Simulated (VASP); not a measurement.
A run of VASP 6.6.1 is set up as follows.

File INCAR:

```
PREC = Accurate ; ENCUT = 520
EDIFF = 1E-7 ; ISMEAR = 0
SIGMA = 0.1 ; LREAL = F
LASPH = T ; NELM = 100
ALGO = Normal ; ISIF = 2
LWAVE = F ; LCHARG = T
LDIPOL = T ; IDIPOL = 3
DIPOL = 0.5 0.5 0.491 ; GGA = PS
LELF = T ; LVHAR = T
LVACPOTAV = T ; NBANDS = 31
```

KPOINTS

```
Automatic mesh
0
Gamma
  10 10 1
```

Contents of POSCAR:

```
Al3Ni3N
1.0
    2.8621655562      0.0000000000      0.0000000000
    0.0000000000      2.8621655562      0.0000000000
    0.0000000000      0.0000000000     26.1554138905
Ni Al N
3 3 1
Direct
    0.5000000000      0.5000000000      0.3249805198
    0.5000000000      0.5000000000      0.4344097021
    0.5000000000      0.5000000000      0.5461082211
    0.0000000000      0.0000000000      0.3796951109
    0.0000000000      0.0000000000      0.4892465812
    0.0000000000      0.0000000000      0.5974673309
    0.0000000000      0.0000000000      0.6679574662
```

Potentials or basis: VASP PAW PBE potentials, release 64 (Ni, Al, N).

Command:

```sh
$ cat potpaw_PBE.64/Ni/POTCAR potpaw_PBE.64/Al/POTCAR potpaw_PBE.64/N/POTCAR > POTCAR
$ mpirun -np 1 vasp_std > vasp.out
```

Question: What does it give for the largest force?

Answer: 1.044 eV/Å.

Question: What does it give for the band gap on the k mesh?

Answer: Zero (bands 22 and 23 overlap by 0.98 eV).

Forces on the atoms (eV/Å):
```
Ni   0.000  0.000  0.749
Ni   0.000  0.000  0.409
Ni   0.000  0.000 -1.040
Al   0.000  0.000 -1.044
Al   0.000  0.000  0.010
Al   0.000  0.000  0.883
N    0.000  0.000  0.033
```

Caveat: the PAW data sets were made with another functional, which shifts forces and pressure a little; the run has no spin polarisation. Spin polarisation is off, so any magnetic state and its effect on volume and gap are missing.

Cost: the PBEsol single point behind this (7 atoms in its input) needed 5.1 min on one MPI rank of Intel Xeon 6975P-C (Granite Rapids). The host was shared, so the time is rough.
